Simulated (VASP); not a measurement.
# TaTe (Pm-3m) in VASP: further runs

The runs below take TaTe through single point, with LDA, PBE, PBEsol, RPBE.

All numbers are computed with VASP 6.6.1; they aren't measurements. Logs are shortened: lines on timing, memory, paths and dates and some standing lists are left out, and cuts for length are marked.

### 1 The cell of the first run

It takes space group Pm-3m (No. 221, cubic). The conventional cell has a = 3.355 Å, b = 3.355 Å, c = 3.355 Å, α = 90.00°, β = 90.00°, γ = 90.00°. Ta (site symmetry m-3m) has 8 Te at 2.91 Å and 6 Ta at 3.36 Å within 3.8 Å. Within 3.8 Å of Te (site symmetry m-3m) lie 8 Ta at 2.91 Å and 6 Te at 3.36 Å.

### 2 Single point, LDA

The input, INCAR:

```
ALGO = Normal
EDIFF = 1E-6
ENCUT = 500
GGA = CA
GGA_COMPAT = False
ISIF = 2
ISMEAR = -1
LASPH = True
LCHARG = True
LELF = True
LREAL = False
LVHAR = True
LWAVE = False
NBANDS = 16
NELM = 120
PREC = Accurate
SIGMA = 0.05
```

The input, KPOINTS:

```
k-points
0
Gamma
  7 7 7
```

The input, POSCAR:

```
TaTe
1.0
    3.3552678213      0.0000000000      0.0000000000
    0.0000000000      3.3552678213      0.0000000000
    0.0000000000      0.0000000000      3.3552678213
Ta Te
1 1
Direct
    0.0000000000      0.0000000000      0.0000000000
    0.5000000000      0.5000000000      0.5000000000
```

Potentials or basis: VASP PAW LDA potentials, release 64 (Ta_pv, Te).

Command:

```console
> cat potpaw_LDA.64/Ta_pv/POTCAR potpaw_LDA.64/Te/POTCAR > POTCAR
> mpirun -np 1 vasp_std > vasp.out
```

OUTCAR:

```text
EDIFF = 1E-6
   ENCUT = 500
   GGA = CA
   ISIF = 2
   ISMEAR = -1
   LASPH = True
   LREAL = False
   NELM = 120
   PREC = Accurate

 ion  position               nearest neighbor table
   1  0.000  0.000  0.000-   2 2.91   2 2.91   2 2.91   2 2.91   2 2.91   2 2.91   2 2.91   2 2.91

   2  0.500  0.500  0.500-   1 2.91   1 2.91   1 2.91   1 2.91   1 2.91   1 2.91   1 2.91   1 2.91

  LATTYP: Found a simple cubic cell.
 ALAT       =     3.3552678213

  Lattice vectors:

 A1 = (   3.3552678213,   0.0000000000,   0.0000000000)
 A2 = (   0.0000000000,   3.3552678213,   0.0000000000)
 A3 = (   0.0000000000,   0.0000000000,   3.3552678213)

Analysis of symmetry for initial positions (statically):
=====================================================================
 Subroutine PRICEL returns:
 Original cell was already a primitive cell.

 Routine SETGRP: Setting up the symmetry group for a
 simple cubic supercell.

 Subroutine GETGRP returns: Found 48 space group operations
 (whereof 48 operations were pure point group operations)
 out of a pool of 48 trial point group operations.

The static configuration has the point symmetry O_h .

Analysis of symmetry for dynamics (positions and initial velocities):
=====================================================================
 Subroutine PRICEL returns:
 Original cell was already a primitive cell.

 Routine SETGRP: Setting up the symmetry group for a
 simple cubic supercell.

 Subroutine GETGRP returns: Found 48 space group operations
 (whereof 48 operations were pure point group operations)
 out of a pool of 48 trial point group operations.

The dynamic configuration has the point symmetry O_h .

 Subroutine INISYM returns: Found 48 space group operations
 (whereof 48 operations are pure point group operations),
 and found     1 'primitive' translations

----------------------------------------------------------------------------------------

                                     Primitive cell

  volume of cell :      37.7730

  direct lattice vectors                    reciprocal lattice vectors
     3.355267821  0.000000000  0.000000000     0.298038801  0.000000000  0.000000000
     0.000000000  3.355267821  0.000000000     0.000000000  0.298038801  0.000000000
     0.000000000  0.000000000  3.355267821     0.000000000  0.000000000  0.298038801

  length of vectors
     3.355267821  3.355267821  3.355267821     0.298038801  0.298038801  0.298038801

  position of ions in fractional coordinates (direct lattice)
     0.000000000  0.000000000  0.000000000
     0.500000000  0.500000000  0.500000000

  ion indices of the primitive-cell ions
   primitive index   ion index
                 1           1
                 2           2

----------------------------------------------------------------------------------------

 KPOINTS: k-points

Automatic generation of k-mesh.
 Grid dimensions read from file:
 generate k-points for:    7    7    7

 Generating k-lattice:

  Cartesian coordinates                     Fractional coordinates (reciprocal lattice)
     0.042576972  0.000000000  0.000000000     0.142857143  0.000000000  0.000000000
     0.000000000  0.042576972  0.000000000     0.000000000  0.142857143  0.000000000
     0.000000000  0.000000000  0.042576972     0.000000000  0.000000000  0.142857143

  Length of vectors
     0.042576972  0.042576972  0.042576972

  Shift w.r.t. Gamma in fractional coordinates (k-lattice)
     0.000000000  0.000000000  0.000000000

 Subroutine IBZKPT returns following result:
 ===========================================

 Found     20 irreducible k-points:

 Following reciprocal coordinates:
            Coordinates               Weight
  0.000000  0.000000  0.000000      1.000000
  0.142857  0.000000  0.000000      6.000000
  0.285714  0.000000  0.000000      6.000000
  0.428571  0.000000  0.000000      6.000000
  0.142857  0.142857  0.000000     12.000000
  0.285714  0.142857  0.000000     24.000000
[... 12 lines left out ...]
  0.428571  0.428571  0.285714     24.000000
  0.428571  0.428571  0.428571      8.000000
   k-points           NKPTS =     20   k-points in BZ     NKDIM =     20   number of bands    NBANDS=     16
   number of dos      NEDOS =    301   number of ions     NIONS =      2
   total plane-waves  NPLWV =  13824
   dimension x,y,z NGX =    24 NGY =   24 NGZ =   24
   dimension x,y,z NGXF=    48 NGYF=   48 NGZF=   48
   ions per type =               1   1
   NGX,Y,Z   is equivalent  to a cutoff of  11.89, 11.89, 11.89 a.u.
   NGXF,Y,Z  is equivalent  to a cutoff of  23.78, 23.78, 23.78 a.u.
 SYSTEM =  unknown system
   PREC   = accura    normal or accurate (medium, high low for compatibility)
   ISTART =      0    job   : 0-new  1-cont  2-samecut
   ICHARG =      2    charge: 1-file 2-atom 10-const
   ISPIN  =      1    spin polarized calculation?
   LNONCOLLINEAR =      F non collinear calculations
   LSORBIT =      F    spin-orbit coupling
   LASPH  =      T    aspherical Exc in radial PAW
   ENCUT  =  500.0 eV  36.75 Ry    6.06 a.u.   6.12  6.12  6.12*2*pi/ulx,y,z
   NELM   =    120;   NELMIN=  2; NELMDL= -5     # of ELM steps
   EDIFF  = 0.1E-05   stopping-criterion for ELM
   LREAL  =      F    real-space projection
   EDIFFG = 0.1E-04   stopping-criterion for IOM
   NSW    =      0    number of steps for IOM
   IBRION =     -1    ionic relax: 0-MD 1-quasi-New 2-CG
   NFREE  =      0    steps in history (QN), initial steepest desc. (CG)
   ISIF   =      2    stress and relaxation
   ISYM   =      2    0-nonsym 1-usesym 2-fastsym
   POTIM  = 0.5000    time-step for ionic-motion
   TEBEG  =    0.0;   TEEND  =   0.0 temperature during run
   PSTRESS=    0.0 pullay stress
   NELECT =      17.0000    total number of electrons
   NUPDOWN=      -1.0000    fix difference up-down
   EMIN   =  10.00;   EMAX   =-10.00  energy-range for DOS
   EFERMI =   0.00;   METHOD = LEGACY
   ISMEAR =    -1;   SIGMA  =   0.05  broadening in eV -4-tet -1-fermi 0-gaus
   EFERMI_NEDOS =   21; number of points for ismear=-14 and -15
   IALGO  =     38    algorithm
   IMIX   =      4    mixing-type and parameters
     AMIX     =   0.40;   BMIX     =  1.00
     AMIX_MAG =   1.60;   BMIX_MAG =  1.00
  volume/ion in A,a.u.               =      18.89       127.45
  Fermi-wavevector in a.u.,A,eV,Ry     =   1.254577  2.370807 21.415069  1.573963
  Thomas-Fermi vector in A             =   2.388375
   LORBIT       =      0    0 simple, 1 ext, 2 COOP (PROOUT), +10 PAW based schemes
   GGA     = CA    functional components
   LHFCALC =     F    Hartree Fock is set to
   AEXX    =    0.0000 exact exchange contribution
   IVDW    =     0    specifies the selected vdW correction
   LEPSILON=     F    determine dielectric tensor
   LRPA    =     F    only Hartree local field effects (RPA)
 non-spin polarized calculation
  energy-cutoff  :      500.00
  volume of cell :       37.77
 maximum number of plane-waves:       970
   NGX = 13   NGY = 13   NGZ = 13

 number of electron      16.9999992 magnetization

 Free energy of the ion-electron system (eV)
  ---------------------------------------------------
  ext. energy  EPLUGINS =         0.00000000
  ---------------------------------------------------
  free energy    TOTEN  =       -16.48035948 eV

  energy without entropy =      -16.46506127  energy(sigma->0) =      -16.47271038

 E-fermi :  10.4421     XC(G=0): -12.3187

 val. band max:       10.3540210511   @ k =   0.4286   0.4286   0.1429
 cond. band min:      10.4438523810   @ k =   0.2857   0.1429   0.1429
 fundamental gap:      0.0898313299
 Fermi energy:        10.4421365473

 k-point     1 :       0.0000    0.0000    0.0000
  band No.  band energies     occupation
      1     -24.2508      2.00000
      2     -24.2508      2.00000
      3     -24.2508      2.00000
      4      -4.9260      2.00000
      5       7.3362      2.00000
      6       7.3362      2.00000
[... 8 lines left out ...]
     15      19.1593      0.00000
     16      22.8870      0.00000

 k-point     2 :       0.1429    0.0000    0.0000
  band No.  band energies     occupation
      1     -24.2895      2.00000
      2     -24.2468      2.00000
      3     -24.2468      2.00000
      4      -4.6414      2.00000
      5       5.9880      2.00000
      6       7.4704      2.00000
[... 8 lines left out ...]
     15      19.8561      0.00000
     16      22.8310      0.00000

 k-point     3 :       0.2857    0.0000    0.0000
  band No.  band energies     occupation
      1     -24.3751      2.00000
      2     -24.2377      2.00000
      3     -24.2377      2.00000
      4      -3.8614      2.00000
      5       3.5769      2.00000
      6       7.7723      2.00000
[... 8 lines left out ...]
     15      20.5816      0.00000
     16      20.5816      0.00000

 k-point     4 :       0.4286    0.0000    0.0000
  band No.  band energies     occupation
      1     -24.4428      2.00000
      2     -24.2303      2.00000
      3     -24.2303      2.00000
      4      -2.9395      2.00000
      5       1.7260      2.00000
      6       7.3184      2.00000
[... 8 lines left out ...]
     15      18.2789      0.00000
     16      18.2789      0.00000
[... 248 lines left out ...]
 k-point    18 :       0.4286    0.2857    0.2857
  band No.  band energies     occupation
      1     -24.4046      2.00000
      2     -24.3370      2.00000
      3     -24.3290      2.00000
      4      -1.8671      2.00000
      5       3.5515      2.00000
      6       4.4786      2.00000
[... 8 lines left out ...]
     15      18.2209      0.00000
     16      21.8188      0.00000

 k-point    19 :       0.4286    0.4286    0.2857
  band No.  band energies     occupation
      1     -24.3949      2.00000
      2     -24.3933      2.00000
      3     -24.3246      2.00000
      4      -1.3712      2.00000
      5       3.7508      2.00000
      6       3.7865      2.00000
[... 8 lines left out ...]
     15      17.7700      0.00000
     16      19.9291      0.00000

 k-point    20 :       0.4286    0.4286    0.4286
  band No.  band energies     occupation
      1     -24.3855      2.00000
      2     -24.3831      2.00000
      3     -24.3831      2.00000
      4      -0.6133      2.00000
      5       3.4898      2.00000
      6       3.4898      2.00000
[... 8 lines left out ...]
     15      16.5640      0.00000
     16      17.6208      0.00000

------------------------ aborting loop because EDIFF is reached ----------------------------------------

  FORCE on cell =-STRESS in cart. coord.  units (eV):
  Direction    XX          YY          ZZ          XY          YZ          ZX
  --------------------------------------------------------------------------------------
  -------------------------------------------------------------------------------------
  Total        0.1118522      0.1118522      0.1118522      0.0000000     -0.0000000     -0.0000000
  in kB        4.7443153      4.7443153      4.7443153      0.0000000     -0.0000000     -0.0000000
  external PRESSURE =       4.7443153 kB  Pullay stress =       0.0000000 kB

 VOLUME and BASIS-vectors are now :
 -----------------------------------------------------------------------------
  energy-cutoff  :      500.00
  volume of cell :       37.77
      direct lattice vectors                 reciprocal lattice vectors
     3.355267821  0.000000000  0.000000000     0.298038801  0.000000000  0.000000000
     0.000000000  3.355267821  0.000000000     0.000000000  0.298038801  0.000000000
     0.000000000  0.000000000  3.355267821     0.000000000  0.000000000  0.298038801

 POSITION                                       TOTAL-FORCE (eV/Angst)
 -----------------------------------------------------------------------------------
      0.00000      0.00000      0.00000         0.000000      0.000000      0.000000
      1.67763      1.67763      1.67763         0.000000      0.000000      0.000000
 -----------------------------------------------------------------------------------
    total drift:                               -0.000000      0.000000      0.000000

  FREE ENERGIE OF THE ION-ELECTRON SYSTEM (eV)
  ---------------------------------------------------
  free  energy   TOTEN  =       -16.4803594801 eV

  energy  without entropy=      -16.4650612725  energy(sigma->0) =      -16.47271038
```

Wall time 9.3 s (1 thread of Intel Xeon 8259CL, shared host); peak memory 0.13 GiB.

What came out:

* Free energy: -16.4804 eV
* Pressure: 0.5 GPa
* Band gap on the k mesh: zero (an odd number of electrons rules out a gap without spin polarisation)

Caveat: spin-orbit coupling is left out, which moves the levels of the heavy elements.

### 3 Single point, PBE

This run uses another cell than the first one, of 19.98 Å³/atom.

The input, INCAR:

```
SYSTEM = TaTe
ALGO = Normal
EDIFF = 1E-6
ENCUT = 500
GGA = PE
GGA_COMPAT = .FALSE.
ISIF = 2
ISMEAR = -1
LASPH = .TRUE.
LCHARG = .FALSE.
LREAL = .FALSE.
LWAVE = .FALSE.
NBANDS = 16
NELM = 120
PREC = Accurate
SIGMA = 0.05
```

The input, KPOINTS:

```
k-points
0
G
  7 7 7
  0 0 0
```

The input, POSCAR:

```
TaTe
1.0
    3.4186305077      0.0000000000      0.0000000000
    0.0000000000      3.4186305077      0.0000000000
    0.0000000000      0.0000000000      3.4186305077
Ta Te
1 1
Direct
    0.0000000000      0.0000000000      0.0000000000
    0.5000000000      0.5000000000      0.5000000000
```

Potentials or basis: VASP PAW PBE potentials, release 64 (Ta_pv, Te).

Command:

```console
> cat potpaw_PBE.64/Ta_pv/POTCAR potpaw_PBE.64/Te/POTCAR > POTCAR
> mpirun -np 1 vasp_std > vasp.out
```

Run time: 22 s. Hardware: 1 thread of Intel Xeon 8259CL, shared host; peak memory 0.16 GiB.

Results (log left out):

| Quantity | Value |
| --- | --- |
| Free energy | -14.5660 eV |
| Pressure | 0.0 GPa |
| Band gap on the k mesh | zero (an odd number of electrons rules out a gap without spin polarisation) |

Levels at points of the mesh, in eV from the Fermi level:
```
           k point  band 5  band 6  band 7  band 8  band 9  band 10  band 11  band 12
(0.00, 0.00, 0.00)   -2.90   -2.90   -1.54   -1.54   -1.54     1.32     1.32     1.32
```

Caveat: spin-orbit coupling is left out, which moves the levels of the heavy elements.

### 4 Single point, PBEsol

This run uses another cell than the first one, of 19.25 Å³/atom.

The input, INCAR:

```
PREC = Accurate
ENCUT = 500
EDIFF = 1E-6
ISMEAR = -1
SIGMA = 0.05
LREAL = False
LASPH = True
NELM = 120
ALGO = Normal
ISIF = 2
LWAVE = False
LCHARG = False
GGA = PS
NBANDS = 16
GGA_COMPAT = False
```

The input, KPOINTS:

```
Automatic mesh
0
Gamma
  7 7 7
```

The input, POSCAR:

```
TaTe
1.0
    3.3768415375      0.0000000000      0.0000000000
    0.0000000000      3.3768415375      0.0000000000
    0.0000000000      0.0000000000      3.3768415375
Ta Te
1 1
Direct
    0.0000000000      0.0000000000      0.0000000000
    0.5000000000      0.5000000000      0.5000000000
```

Command:

```console
> cat potpaw_PBE.64/Ta_pv/POTCAR potpaw_PBE.64/Te/POTCAR > POTCAR
> mpirun -np 1 vasp_std > vasp.out
```

Run time: 21 s. Hardware: 1 thread of Intel Xeon 8259CL, shared host; peak memory 0.16 GiB.

It converged, with:

* Free energy: -15.8963 eV
* Pressure: 0.2 GPa
* Band gap on the k mesh: zero (an odd number of electrons rules out a gap without spin polarisation)

Levels at points of the mesh, in eV from the Fermi level:
```tsv
k point	band 5	band 6	band 7	band 8	band 9	band 10	band 11	band 12
(0.00, 0.00, 0.00)	-3.06	-3.06	-1.50	-1.50	-1.50	1.38	1.38	1.38
```

Caveat: the PAW data sets were made with another functional, which shifts forces and pressure a little; spin-orbit coupling is left out, which moves the levels of the heavy elements.

### 5 Single point, RPBE

This run uses another cell than the first one, of 20.32 Å³/atom.

The input, INCAR:

```
SYSTEM = TaTe
PREC = Accurate ; ENCUT = 500
EDIFF = 1E-6 ; ISMEAR = -1
SIGMA = 0.05 ; LREAL = .False.
LASPH = .True. ; NELM = 120
ALGO = Normal ; ISIF = 2
LWAVE = .False. ; LCHARG = .True.
GGA = RP ; LELF = .True.
LVHAR = .True. ; NBANDS = 16
GGA_COMPAT = .False.
```

The input, KPOINTS:

```
Automatic mesh
0
Gamma
  7 7 7
  0 0 0
```

The input, POSCAR:

```
TaTe
1.0
    3.4378581282      0.0000000000      0.0000000000
    0.0000000000      3.4378581282      0.0000000000
    0.0000000000      0.0000000000      3.4378581282
Ta Te
1 1
Direct
    0.0000000000      0.0000000000      0.0000000000
    0.5000000000      0.5000000000      0.5000000000
```

Command:

```console
> cat potpaw_PBE.64/Ta_pv/POTCAR potpaw_PBE.64/Te/POTCAR > POTCAR
> mpirun -np 1 vasp_std > vasp.out
```

Wall time 27 s (1 thread of Intel Xeon 8259CL, shared host); peak memory 0.16 GiB.

Results (log left out):

- Free energy: -13.6318 eV
- Pressure: -0.1 GPa
- Band gap on the k mesh: zero (an odd number of electrons rules out a gap without spin polarisation)

Levels at points of the mesh, in eV from the Fermi level:
```
           k point  band 6  band 7  band 8  band 9  band 10  band 11
(0.00, 0.00, 0.00)   -2.85   -1.56   -1.56   -1.56     1.30     1.30
```

Caveat: the PAW data sets were made with another functional, which shifts forces and pressure a little; spin-orbit coupling is left out, which moves the levels of the heavy elements.

(Continued in part 2 of 2.)
